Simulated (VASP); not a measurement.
# Sm3O (I4/mmm) in VASP: single point with PBE

Aim: the single point of Sm3O with PBE.

Everything below comes from runs of VASP 6.6.1. Logs are shortened: lines on timing, memory, paths and dates and some standing lists are left out, and cuts for length are marked.

### Step 1. The cell of the first run

Symmetry: I4/mmm, No. 139, tetragonal system. Conventional cell: a = 3.999 Å, b = 3.999 Å, c = 13.197 Å, α = 90.00°, β = 90.00°, γ = 90.00°. Within 3.7 Å of Sm (site symmetry -4m2) lie 4 Sm at 2.83 Å. Sm (site symmetry 4/mmm) has 4 O at 2.83 Å within 3.7 Å. Within 3.7 Å of O (site symmetry 4/mmm) lie 4 Sm at 2.83 Å.

The cell was generated, and may not be a known phase.

### Step 2. Single point, PBE

The input, INCAR:

```
SYSTEM = Sm3O
PREC = Accurate
ENCUT = 600
EDIFF = 1E-6
ISMEAR = 0
SIGMA = 0.1
LREAL = .False.
LASPH = .True.
NELM = 200
ALGO = Normal
ISIF = 2
LWAVE = .False.
LCHARG = .True.
GGA = PE
LELF = .True.
LVHAR = .True.
NBANDS = 28
GGA_COMPAT = .False.
LMAXMIX = 6
```

The input, KPOINTS:

```
regular mesh
0
Gamma
  16 16 16
  0 0 0
```

The input, POSCAR:

```
Sm3O
1.0
   -1.9993688568      1.9993688568      6.5984218446
    1.9993688568     -1.9993688568      6.5984218446
    1.9993688568      1.9993688568     -6.5984218446
Sm O
3 1
Direct
    0.7500000000      0.2500000000      0.5000000000
    0.2500000000      0.7500000000      0.5000000000
    0.5000000000      0.5000000000      0.0000000000
    0.0000000000      0.0000000000      0.0000000000
```

Potentials or basis: VASP PAW PBE potentials, release 64 (Sm_3, O), 4f in core.

Started as:

```sh
$ cat potpaw_PBE.64/Sm_3/POTCAR potpaw_PBE.64/O/POTCAR > POTCAR
$ mpirun -np 1 vasp_std > vasp.out
```

OUTCAR:

```text
SYSTEM = Sm3O
   PREC = Accurate
   ENCUT = 600
   EDIFF = 1E-6
   ISMEAR = 0
   LREAL = .False.
   LASPH = .True.
   NELM = 200
   ISIF = 2
   GGA = PE

 ion  position               nearest neighbor table
   1  0.750  0.250  0.500-   2 2.83   2 2.83   2 2.83   2 2.83
   2  0.250  0.750  0.500-   1 2.83   1 2.83   1 2.83   1 2.83
   3  0.500  0.500  0.000-   4 2.83   4 2.83   4 2.83   4 2.83
   4  0.000  0.000  0.000-   3 2.83   3 2.83   3 2.83   3 2.83

  LATTYP: Found a body centered tetragonal cell.
 ALAT       =     3.9987377136
 C/A-ratio  =     3.3002523882

  Lattice vectors:

 A1 = (  -1.9993688568,   1.9993688568,   6.5984218446)
 A2 = (   1.9993688568,  -1.9993688568,   6.5984218446)
 A3 = (   1.9993688568,   1.9993688568,  -6.5984218446)

Analysis of symmetry for initial positions (statically):
=====================================================================
 Subroutine PRICEL returns:
 Original cell was already a primitive cell.

 Routine SETGRP: Setting up the symmetry group for a
 body centered tetragonal supercell.

 Subroutine GETGRP returns: Found 16 space group operations
 (whereof 16 operations were pure point group operations)
 out of a pool of 16 trial point group operations.

The static configuration has the point symmetry D_4h.

Analysis of symmetry for dynamics (positions and initial velocities):
=====================================================================
 Subroutine PRICEL returns:
 Original cell was already a primitive cell.

 Routine SETGRP: Setting up the symmetry group for a
 body centered tetragonal supercell.

 Subroutine GETGRP returns: Found 16 space group operations
 (whereof 16 operations were pure point group operations)
 out of a pool of 16 trial point group operations.

The dynamic configuration has the point symmetry D_4h.

 Subroutine INISYM returns: Found 16 space group operations
 (whereof 16 operations are pure point group operations),
 and found     1 'primitive' translations

----------------------------------------------------------------------------------------

                                     Primitive cell

  volume of cell :     105.5081

  direct lattice vectors                    reciprocal lattice vectors
[... 88 lines left out ...]
   LASPH  =      T    aspherical Exc in radial PAW
   ENCUT  =  600.0 eV  44.10 Ry    6.64 a.u.  14.34 14.34 14.34*2*pi/ulx,y,z
   NELM   =    200;   NELMIN=  2; NELMDL= -5     # of ELM steps
   EDIFF  = 0.1E-05   stopping-criterion for ELM
   LREAL  =      F    real-space projection
   EDIFFG = 0.1E-04   stopping-criterion for IOM
   NSW    =      0    number of steps for IOM
   IBRION =     -1    ionic relax: 0-MD 1-quasi-New 2-CG
   NFREE  =      0    steps in history (QN), initial steepest desc. (CG)
   ISIF   =      2    stress and relaxation
   ISYM   =      2    0-nonsym 1-usesym 2-fastsym
   POTIM  = 0.5000    time-step for ionic-motion
   TEBEG  =    0.0;   TEEND  =   0.0 temperature during run
   PSTRESS=    0.0 pullay stress
   NELECT =      39.0000    total number of electrons
   NUPDOWN=      -1.0000    fix difference up-down
   EMIN   =  10.00;   EMAX   =-10.00  energy-range for DOS
   EFERMI =   0.00;   METHOD = LEGACY
   ISMEAR =     0;   SIGMA  =   0.10  broadening in eV -4-tet -1-fermi 0-gaus
   EFERMI_NEDOS =   21; number of points for ismear=-14 and -15
   IALGO  =     38    algorithm
   IMIX   =      4    mixing-type and parameters
     AMIX     =   0.40;   BMIX     =  1.00
     AMIX_MAG =   1.60;   BMIX_MAG =  1.00
  volume/ion in A,a.u.               =      26.38       178.00
  Fermi-wavevector in a.u.,A,eV,Ry     =   1.174900  2.220240 18.781360  1.380391
  Thomas-Fermi vector in A             =   2.311290
   LORBIT       =      0    0 simple, 1 ext, 2 COOP (PROOUT), +10 PAW based schemes
   GGA     = PE    functional components
   LHFCALC =     F    Hartree Fock is set to
   AEXX    =    0.0000 exact exchange contribution
   IVDW    =     0    specifies the selected vdW correction
   LEPSILON=     F    determine dielectric tensor
   LRPA    =     F    only Hartree local field effects (RPA)
 non-spin polarized calculation
 Gauss-broadening in eV      SIGMA  =   0.10
  energy-cutoff  :      600.00
  volume of cell :      105.51
 maximum number of plane-waves:      3556
 NGX is ok and might be reduce to    60

 number of electron      39.0000001 magnetization

 Free energy of the ion-electron system (eV)
  ---------------------------------------------------
  ext. energy  EPLUGINS =         0.00000000
  ---------------------------------------------------
  free energy    TOTEN  =       -19.12453257 eV

  energy without entropy =      -19.09903480  energy(sigma->0) =      -19.11178369

 E-fermi :   3.2007     XC(G=0):  -9.8542

 val. band max:        3.1992777492   @ k =   0.5000   0.1250   0.0000
 cond. band min:       3.2012207617   @ k =  -0.1250  -0.2500   0.0625
 fundamental gap:      0.0019430125
 Fermi energy:         3.2007184449

 k-point     1 :       0.0000    0.0000    0.0000
  band No.  band energies     occupation
      1     -39.0065      2.00000
      2     -38.0186      2.00000
      3     -37.0847      2.00000
      4     -18.4739      2.00000
      5     -18.4739      2.00000
      6     -18.3287      2.00000
[... 733 lines left out ...]
     27       5.5223      0.00000
     28       6.4190      0.00000

 [... further k-points ...]

------------------------ aborting loop because EDIFF is reached ----------------------------------------

  FORCE on cell =-STRESS in cart. coord.  units (eV):
  Direction    XX          YY          ZZ          XY          YZ          ZX
  --------------------------------------------------------------------------------------
  -------------------------------------------------------------------------------------
  Total        0.3124655      0.3124655      0.1015580      0.0000000     -0.0000000      0.0000000
  in kB        4.7448971      4.7448971      1.5421930      0.0000000     -0.0000000      0.0000000
  external PRESSURE =       3.6773291 kB  Pullay stress =       0.0000000 kB

 VOLUME and BASIS-vectors are now :
 -----------------------------------------------------------------------------
  energy-cutoff  :      600.00
  volume of cell :      105.51
      direct lattice vectors                 reciprocal lattice vectors
    -1.999368857  1.999368857  6.598421845     0.000000000  0.250078918  0.075775695
     1.999368857 -1.999368857  6.598421845     0.250078918  0.000000000  0.075775695
     1.999368857  1.999368857 -6.598421845     0.250078918  0.250078918  0.000000000

 POSITION                                       TOTAL-FORCE (eV/Angst)
 -----------------------------------------------------------------------------------
      0.00000      1.99937      3.29921         0.000000     -0.000000      0.000000
      1.99937      0.00000      3.29921        -0.000000      0.000000      0.000000
      0.00000      0.00000      6.59842        -0.000000     -0.000000     -0.000000
      0.00000      0.00000      0.00000        -0.000000     -0.000000     -0.000000
 -----------------------------------------------------------------------------------
    total drift:                               -0.000000      0.000000      0.000000

  FREE ENERGIE OF THE ION-ELECTRON SYSTEM (eV)
  ---------------------------------------------------
  free  energy   TOTEN  =       -19.1245325742 eV

  energy  without entropy=      -19.0990348032  energy(sigma->0) =      -19.11178369
```

Wall time 31 min (1 thread of Intel Xeon 6975P-C (Granite Rapids), shared host); peak memory 1.2 GiB.

Results:

```yaml
Free_energy: -19.1245 eV
Pressure: 0.4 GPa
Band_gap_on_the_k_mesh: zero (an odd number of electrons rules out a gap without spin polarisation)
```

Caveat: spin-orbit coupling is left out, which moves the levels of the heavy elements; the 4f electrons are frozen in the core, so they carry no moment and show no levels; the run has no spin polarisation. Spin polarisation is off, so any magnetic state and its effect on volume and gap are missing.
